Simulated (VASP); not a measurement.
# K (Im-3m) in VASP: single point with LDA

Aim: the single point of K with LDA.

All numbers are computed with VASP 6.6.1; they aren't measurements. Logs are shortened: lines on timing, memory, paths and dates and some standing lists are left out, and cuts for length are marked.

## (1) The cell of the first run

Symmetry: Im-3m, No. 229, cubic system. Conventional cell: a = 5.059 Å, b = 5.059 Å, c = 5.059 Å, α = 90.00°, β = 90.00°, γ = 90.00°. K (site symmetry m-3m) has 14 K at 4.38 to 5.06 Å within 5.7 Å.

## (2) Single point, LDA

INCAR

```
SYSTEM = K
PREC = Accurate ; ENCUT = 500
EDIFF = 1E-6 ; ISMEAR = -1
SIGMA = 0.02 ; LREAL = .FALSE.
LASPH = .TRUE. ; NELM = 120
ALGO = Normal ; ISIF = 2
LWAVE = .FALSE. ; LCHARG = .FALSE.
NBANDS = 10 ; GGA_COMPAT = .FALSE.
```

KPOINTS

```
Automatic mesh
0
G
  6 6 6
  0 0 0
```

POSCAR

```
K
1.0
   -2.5296750214      2.5296750214      2.5296750214
    2.5296750214     -2.5296750214      2.5296750214
    2.5296750214      2.5296750214     -2.5296750214
K
1
Direct
    0.0000000000      0.0000000000      0.0000000000
```

Potentials or basis: VASP PAW LDA potentials, release 64 (K_sv).

On the command line:

```bash
cat potpaw_LDA.64/K_sv/POTCAR > POTCAR
mpirun -np 1 vasp_std > vasp.out
```

OUTCAR:

```text
SYSTEM = K
   PREC = Accurate
   ENCUT = 500
   EDIFF = 1E-6
   ISMEAR = -1
   LREAL = .FALSE.
   LASPH = .TRUE.
   NELM = 120
   ISIF = 2

 ion  position               nearest neighbor table
   1  0.000  0.000  0.000-

  LATTYP: Found a body centered cubic cell.
 ALAT       =     5.0593500428

  Lattice vectors:

 A1 = (  -2.5296750214,   2.5296750214,   2.5296750214)
 A2 = (   2.5296750214,  -2.5296750214,   2.5296750214)
 A3 = (   2.5296750214,   2.5296750214,  -2.5296750214)

Analysis of symmetry for initial positions (statically):
=====================================================================
 Subroutine PRICEL returns:
 Original cell was already a primitive cell.

 Routine SETGRP: Setting up the symmetry group for a
 body centered cubic supercell.

 Subroutine GETGRP returns: Found 48 space group operations
 (whereof 48 operations were pure point group operations)
 out of a pool of 48 trial point group operations.

The static configuration has the point symmetry O_h .

Analysis of symmetry for dynamics (positions and initial velocities):
=====================================================================
 Subroutine PRICEL returns:
 Original cell was already a primitive cell.

 Routine SETGRP: Setting up the symmetry group for a
 body centered cubic supercell.

 Subroutine GETGRP returns: Found 48 space group operations
 (whereof 48 operations were pure point group operations)
 out of a pool of 48 trial point group operations.

The dynamic configuration has the point symmetry O_h .

 Subroutine INISYM returns: Found 48 space group operations
 (whereof 48 operations are pure point group operations),
 and found     1 'primitive' translations

----------------------------------------------------------------------------------------

                                     Primitive cell

  volume of cell :      64.7521

  direct lattice vectors                    reciprocal lattice vectors
    -2.529675021  2.529675021  2.529675021     0.000000000  0.197653847  0.197653847
     2.529675021 -2.529675021  2.529675021     0.197653847  0.000000000  0.197653847
     2.529675021  2.529675021 -2.529675021     0.197653847  0.197653847  0.000000000

  length of vectors
     4.381525664  4.381525664  4.381525664     0.279524751  0.279524751  0.279524751

  position of ions in fractional coordinates (direct lattice)
     0.000000000  0.000000000  0.000000000

  ion indices of the primitive-cell ions
   primitive index   ion index
                 1           1

----------------------------------------------------------------------------------------

 KPOINTS: Automatic mesh

Automatic generation of k-mesh.
 Grid dimensions read from file:
 generate k-points for:    6    6    6

 Generating k-lattice:

  Cartesian coordinates                     Fractional coordinates (reciprocal lattice)
     0.000000000  0.032942308  0.032942308     0.166666667  0.000000000  0.000000000
     0.032942308  0.000000000  0.032942308     0.000000000  0.166666667  0.000000000
     0.032942308  0.032942308  0.000000000     0.000000000  0.000000000  0.166666667

  Length of vectors
     0.046587459  0.046587459  0.046587459

  Shift w.r.t. Gamma in fractional coordinates (k-lattice)
     0.000000000  0.000000000  0.000000000

 Subroutine IBZKPT returns following result:
 ===========================================

 Found     16 irreducible k-points:

 Following reciprocal coordinates:
            Coordinates               Weight
  0.000000  0.000000  0.000000      1.000000
  0.166667  0.000000  0.000000     12.000000
  0.333333  0.000000  0.000000     12.000000
  0.500000  0.000000  0.000000      6.000000
  0.166667  0.166667  0.000000     24.000000
  0.333333  0.166667  0.000000     48.000000
[... 8 lines left out ...]
  0.500000  0.500000  0.333333     12.000000
  0.500000  0.500000  0.500000      1.000000
   k-points           NKPTS =     16   k-points in BZ     NKDIM =     16   number of bands    NBANDS=     10
   number of dos      NEDOS =    301   number of ions     NIONS =      1
   total plane-waves  NPLWV =  32768
   dimension x,y,z NGX =    32 NGY =   32 NGZ =   32
   dimension x,y,z NGXF=    64 NGYF=   64 NGZF=   64
   ions per type =               1
   NGX,Y,Z   is equivalent  to a cutoff of  12.14, 12.14, 12.14 a.u.
   NGXF,Y,Z  is equivalent  to a cutoff of  24.28, 24.28, 24.28 a.u.
 SYSTEM =  K
   PREC   = accura    normal or accurate (medium, high low for compatibility)
   ISTART =      0    job   : 0-new  1-cont  2-samecut
   ICHARG =      2    charge: 1-file 2-atom 10-const
   ISPIN  =      1    spin polarized calculation?
   LNONCOLLINEAR =      F non collinear calculations
   LSORBIT =      F    spin-orbit coupling
   LASPH  =      T    aspherical Exc in radial PAW
   ENCUT  =  500.0 eV  36.75 Ry    6.06 a.u.   7.99  7.99  7.99*2*pi/ulx,y,z
   NELM   =    120;   NELMIN=  2; NELMDL= -5     # of ELM steps
   EDIFF  = 0.1E-05   stopping-criterion for ELM
   LREAL  =      F    real-space projection
   EDIFFG = 0.1E-04   stopping-criterion for IOM
   NSW    =      0    number of steps for IOM
   IBRION =     -1    ionic relax: 0-MD 1-quasi-New 2-CG
   NFREE  =      0    steps in history (QN), initial steepest desc. (CG)
   ISIF   =      2    stress and relaxation
   ISYM   =      2    0-nonsym 1-usesym 2-fastsym
   POTIM  = 0.5000    time-step for ionic-motion
   TEBEG  =    0.0;   TEEND  =   0.0 temperature during run
   PSTRESS=    0.0 pullay stress
   NELECT =       9.0000    total number of electrons
   NUPDOWN=      -1.0000    fix difference up-down
   EMIN   =  10.00;   EMAX   =-10.00  energy-range for DOS
   EFERMI =   0.00;   METHOD = LEGACY
   ISMEAR =    -1;   SIGMA  =   0.02  broadening in eV -4-tet -1-fermi 0-gaus
   EFERMI_NEDOS =   21; number of points for ismear=-14 and -15
   IALGO  =     38    algorithm
   IMIX   =      4    mixing-type and parameters
     AMIX     =   0.40;   BMIX     =  1.00
     AMIX_MAG =   1.60;   BMIX_MAG =  1.00
  volume/ion in A,a.u.               =      64.75       436.97
  Fermi-wavevector in a.u.,A,eV,Ry     =   0.848016  1.602519  9.784383  0.719132
  Thomas-Fermi vector in A             =   1.963614
   LORBIT       =      0    0 simple, 1 ext, 2 COOP (PROOUT), +10 PAW based schemes
   GGA     = CA    functional components
   LHFCALC =     F    Hartree Fock is set to
   AEXX    =    0.0000 exact exchange contribution
   IVDW    =     0    specifies the selected vdW correction
   LEPSILON=     F    determine dielectric tensor
   LRPA    =     F    only Hartree local field effects (RPA)
 non-spin polarized calculation
  energy-cutoff  :      500.00
  volume of cell :       64.75
 maximum number of plane-waves:      1686
   NGX = 15   NGY = 15   NGZ = 15

 number of electron       8.9999998 magnetization

 Free energy of the ion-electron system (eV)
  ---------------------------------------------------
  ext. energy  EPLUGINS =         0.00000000
  ---------------------------------------------------
  free energy    TOTEN  =        -1.14235597 eV

  energy without entropy =       -1.13626426  energy(sigma->0) =       -1.13931011

 E-fermi :   0.0075     XC(G=0):  -6.2071

 val. band max:       -0.2757683680   @ k =   0.1667   0.1667   0.1667
 cond. band min:       0.0124862113   @ k =   0.3333   0.1667   0.0000
 fundamental gap:      0.2882545793
 Fermi energy:         0.0074599234

 k-point     1 :       0.0000    0.0000    0.0000
  band No.  band energies     occupation
      1     -31.7667      2.00000
      2     -15.4344      2.00000
      3     -15.4344      2.00000
      4     -15.4344      2.00000
      5      -2.3739      2.00000
      6       4.2519      0.00000
      7       4.2519      0.00000
      8       4.2519      0.00000
      9       5.2758      0.00000
     10       5.2758      0.00000

 k-point     2 :       0.1667    0.0000    0.0000
  band No.  band energies     occupation
      1     -31.7647      2.00000
      2     -15.4625      2.00000
      3     -15.4436      2.00000
      4     -15.4345      2.00000
      5      -1.9928      2.00000
      6       3.6633      0.00000
      7       3.8693      0.00000
      8       4.5739      0.00000
      9       5.0107      0.00000
     10       5.2358      0.00000

 k-point     3 :       0.3333    0.0000    0.0000
  band No.  band energies     occupation
      1     -31.7606      2.00000
      2     -15.5176      2.00000
      3     -15.4618      2.00000
      4     -15.4345      2.00000
      5      -0.9356      2.00000
      6       2.1875      0.00000
      7       3.3106      0.00000
      8       5.1250      0.00000
      9       5.3900      0.00000
     10       5.4995      0.00000

 k-point     4 :       0.5000    0.0000    0.0000
  band No.  band energies     occupation
      1     -31.7586      2.00000
      2     -15.5446      2.00000
      3     -15.4708      2.00000
      4     -15.4346      2.00000
      5       0.3708      0.00000
      6       0.7850      0.00000
      7       3.0880      0.00000
      8       4.9754      0.00000
      9       5.8026      0.00000
     10       6.4072      0.00000
[... 118 lines left out ...]
 k-point    14 :      -0.3333    0.3333    0.3333
  band No.  band energies     occupation
      1     -31.7556      2.00000
      2     -15.5068      2.00000
      3     -15.4922      2.00000
      4     -15.4922      2.00000
      5       0.2866      0.00000
      6       2.1512      0.00000
      7       3.5740      0.00000
      8       3.5740      0.00000
      9       4.1947      0.00000
     10       5.7632      0.00000

 k-point    15 :       0.5000    0.5000    0.3333
  band No.  band energies     occupation
      1     -31.7540      2.00000
      2     -15.5207      2.00000
      3     -15.5023      2.00000
      4     -15.4935      2.00000
      5       1.2802      0.00000
      6       1.4818      0.00000
      7       3.1530      0.00000
      8       3.6002      0.00000
      9       4.4082      0.00000
     10       6.4688      0.00000

 k-point    16 :       0.5000    0.5000    0.5000
  band No.  band energies     occupation
      1     -31.7524      2.00000
      2     -15.5128      2.00000
      3     -15.5128      2.00000
      4     -15.5128      2.00000
      5       1.5739      0.00000
      6       1.5739      0.00000
      7       3.7901      0.00000
      8       3.7901      0.00000
      9       3.7901      0.00000
     10       6.1086      0.00000

------------------------ aborting loop because EDIFF is reached ----------------------------------------

  FORCE on cell =-STRESS in cart. coord.  units (eV):
  Direction    XX          YY          ZZ          XY          YZ          ZX
  --------------------------------------------------------------------------------------
  -------------------------------------------------------------------------------------
  Total       -0.0084683     -0.0084683     -0.0084683     -0.0000000      0.0000000     -0.0000000
  in kB       -0.2095323     -0.2095323     -0.2095323     -0.0000000      0.0000000     -0.0000000
  external PRESSURE =      -0.2095323 kB  Pullay stress =       0.0000000 kB

 VOLUME and BASIS-vectors are now :
 -----------------------------------------------------------------------------
  energy-cutoff  :      500.00
  volume of cell :       64.75
      direct lattice vectors                 reciprocal lattice vectors
    -2.529675021  2.529675021  2.529675021     0.000000000  0.197653847  0.197653847
     2.529675021 -2.529675021  2.529675021     0.197653847  0.000000000  0.197653847
     2.529675021  2.529675021 -2.529675021     0.197653847  0.197653847  0.000000000

 POSITION                                       TOTAL-FORCE (eV/Angst)
 -----------------------------------------------------------------------------------
      0.00000      0.00000      0.00000         0.000000     -0.000000      0.000000
 -----------------------------------------------------------------------------------
    total drift:                                0.000000      0.000000     -0.000000

  FREE ENERGIE OF THE ION-ELECTRON SYSTEM (eV)
  ---------------------------------------------------
  free  energy   TOTEN  =        -1.1423559697 eV

  energy  without entropy=       -1.1362642573  energy(sigma->0) =       -1.13931011
```

It took 5 s on 1 thread of Intel Xeon (Emerald Rapids), shared host; peak memory 0.15 GiB.

Results:

- Free energy: -1.1424 eV
- Pressure: 0.0 GPa
- Band gap on the k mesh: zero (an odd number of electrons rules out a gap without spin polarisation)

The gap in the log of VASP goes by the Fermi energy; the results here count the filled bands.